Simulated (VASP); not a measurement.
Input of a VASP 6.6.1 run:

INCAR

```
PREC = Accurate
ENCUT = 520
EDIFF = 1E-6
ISMEAR = 0
SIGMA = 0.15
LREAL = F
LASPH = T
NELM = 60
ALGO = Fast
ISIF = 2
LWAVE = F
LCHARG = F
GGA = PE
NBANDS = 18
```

KPOINTS

```
Automatic mesh
0
Gamma
  14 14 14
```

Contents of POSCAR:

```
Yb
1.0
   -0.0718242098      2.6117894455      2.5399652357
    2.5399652357      0.0000000000      2.4681410260
    2.6117894455      2.6117894455     -0.0718242098
Yb
1
Direct
    0.0000000000      0.0000000000      0.0000000000
```

Potentials or basis: VASP PAW PBE potentials, release 64 (Yb).

Command:

```sh
$ cat potpaw_PBE.64/Yb/POTCAR > POTCAR
$ mpirun -np 1 vasp_std > vasp.out
```

Problem. What does it give for the pressure?

Solution. 1.0 GPa.

Problem. What does it give for the band gap on the k mesh?

Solution. Zero (bands 12 and 13 overlap by 0.15 eV).

Stress tensor (GPa, compression positive):
```
1.05 0.00 1.41
0.00 0.75 0.00
1.41 0.00 1.13
```

Caveat: the cell differs from its parent crystal (engineering shear strain xz -0.0550, normal strain along z -0.0275); spin-orbit coupling is left out, which moves the levels of the heavy elements. Spin polarisation is off, so any magnetic state and its effect on volume and gap are missing.

Timing: the PBE single point behind this needed 31 min (wall time) on one MPI rank of Intel Xeon Platinum 8488C (Sapphire Rapids). The host was shared, so the time is rough.
